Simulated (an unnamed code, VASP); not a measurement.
**Ta2N: VASP beside the unnamed code**

```xyz
3
Lattice="3.0618 0.0000 0.0000 -1.5309 2.6516 0.0000 0.0000 0.0000 5.0107" Properties=species:S:1:pos:R:3 pbc="T T T"
Ta    1.5309    0.8839    3.7414
Ta    0.0000    1.7678    1.2693
N     0.0000    0.0000    0.0000
```

Change from the starting cell: engineering shear strain xy +0.0000, normal strain along z +0.0467.

Alike in both runs: task single point; functional LDA; k mesh 15 × 15 × 8; occupations gaussian, width 0.15 eV; no spin polarisation.

|  | VASP | unnamed code |
| --- | --- | --- |
| version | VASP 6.6.1 | unnamed code |
| potentials or method | VASP PAW LDA potentials, release 64 (Ta_sv_GW, N) | scalar-relativistic, plane waves, PAW |
| plane-wave cutoff (eV) | 700 | 520 |
| valence electrons in the cell | 31 | 31 |

```csv
,VASP,unnamed code,unnamed code less VASP
gap on the k mesh at the Fermi level (eV),none,none,-
pressure (GPa),-12.2,-12.9,-0.75
"traceless stress, the component that is largest in VASP (GPa)",-5.94,-5.82,+0.118
rms of the force components (eV/Å),0.023,0.007,-0.0155
```

The unnamed code warns that its potentials were made for another functional, while VASP's fit it. LDA's correlation is that of Perdew and Zunger in VASP and of Perdew and Wang (1992) in the unnamed code. Atom by atom the forces differ by 0.016 eV/Å (rms over components). A gap of «none» marks a metal or a gap that the smearing closes.

Neither program's run includes spin-orbit coupling.

Cost of the runs:

|  | VASP | unnamed code |
| --- | --- | --- |
| wall time | not given | 8.9 s |
| run on | 1 core | 2 threads |
| processor | Intel Xeon Platinum 8488C (Sapphire Rapids) | Arm Neoverse N1 |
| launch command | `mpirun -np 1 vasp_std > vasp.out` | `dft run input.yaml --threads 2 --pin off --max-ram 4096MiB --backend cpu --events-out ev --progress --plain --runs-dir out` |

Each time is that of a single run on a shared host, so it is rough. A run may also have computed things that aren't shown. The unnamed code was a development build. These times show the scale of the cost.
